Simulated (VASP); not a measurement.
Al2GaN3: relaxation of cell and atoms with PBE

Al2GaN3:

```
CELL_PARAMETERS angstrom
5.46853 0.00000 0.00000
-2.73426 4.73588 0.00000
0.00000 0.00000 5.10316
ATOMIC_POSITIONS crystal
Al 0.66880 0.00000 0.99725
Al 0.33120 0.33120 0.99725
Al 0.00000 0.66880 0.99725
Al 0.00000 0.00000 0.49864
Ga 0.66667 0.33333 0.49852
Ga 0.33333 0.66667 0.49852
N 0.67553 0.00000 0.37155
N 0.32447 0.32447 0.37155
N 0.00000 0.67553 0.37155
N 0.00000 0.00000 0.87386
N 0.66667 0.33333 0.88702
N 0.33333 0.66667 0.88702
```

```json
{"Program": "VASP 6.6.1", "Task": "relaxation of cell and atoms", "Functional": "PBE", "Potentials or basis": "VASP PAW PBE potentials, release 64 (Al, Ga_d, N)", "Cutoff": "600 eV", "k mesh": "6 × 6 × 4", "Occupations": "gaussian, width 0.1 eV", "Spin": "no spin polarisation", "Dipole correction": "no", "Further INCAR settings": "ALGO = Normal; EDIFF = 1e-06; IBRION = 2; EDIFFG = -0.04; NSW = 90; ISIF = 3"}
```

```
Pressure after relaxing      : -0.3 GPa
Largest force after relaxing : 0.023 eV/Å
Band gap on the k mesh       : 3.21 eV, direct
```

Forces in eV/Å, atoms in the order of the input:
```
Al   0.000  0.000  0.002
Al   0.000  0.000  0.002
Al   0.000  0.000  0.002
Al   0.000  0.000  0.003
Ga   0.000  0.000 -0.001
Ga   0.000  0.000 -0.001
N    0.019  0.000 -0.013
N   -0.010 -0.017 -0.013
N   -0.010  0.017 -0.013
N    0.000  0.000 -0.005
N    0.000  0.000  0.019
N    0.000  0.000  0.019
```

Final structure:
```cif
data_structure
_symmetry_space_group_name_H-M 'P 1'
_symmetry_Int_Tables_number 1
_cell_length_a 5.4685
_cell_length_b 5.4685
_cell_length_c 5.1032
_cell_angle_alpha 90.000
_cell_angle_beta 90.000
_cell_angle_gamma 120.000
_cell_volume 132.16
loop_
_atom_site_label
_atom_site_type_symbol
_atom_site_fract_x
_atom_site_fract_y
_atom_site_fract_z
_atom_site_occupancy
Al1 Al 0.66880 0.00000 0.99725 1
Al2 Al 0.33120 0.33120 0.99725 1
Al3 Al 0.00000 0.66880 0.99725 1
Al4 Al 0.00000 0.00000 0.49864 1
Ga1 Ga 0.66667 0.33333 0.49852 1
Ga2 Ga 0.33333 0.66667 0.49852 1
N1 N 0.67553 0.00000 0.37155 1
N2 N 0.32447 0.32447 0.37155 1
N3 N 0.00000 0.67553 0.37155 1
N4 N 0.00000 0.00000 0.87386 1
N5 N 0.66667 0.33333 0.88702 1
N6 N 0.33333 0.66667 0.88702 1
```

Levels at points of the mesh, in eV from the valence-band top:
| k point | band 31 | band 32 | band 33 | band 34 | band 35 | band 36 | band 37 | band 38 |
| --- | --- | --- | --- | --- | --- | --- | --- | --- |
| (0.00, 0.00, 0.00) | -0.87 | 0.00 | 0.00 | 0.00 | 3.21 | 5.13 | 5.13 | 5.71 |
| (0.50, 0.00, 0.00) | -0.82 | -0.69 | -0.66 | -0.59 | 5.33 | 5.86 | 5.88 | 6.12 |
| (0.00, 0.00, 0.50) | -0.67 | -0.67 | -0.22 | -0.22 | 5.17 | 5.84 | 6.74 | 7.13 |
| (0.50, 0.00, 0.50) | -1.36 | -1.34 | -1.21 | -1.17 | 4.77 | 5.18 | 6.00 | 6.29 |

Wall time 2.3 min on 1 thread of Intel(R) Xeon(R) Platinum 8488C (Sapphire Rapids), on a shared host, peak memory 0.37 GiB.

Caveat: the relaxation stopped at its first step, so nothing moved. As with any semilocal functional, this PBE gap is likely too small.
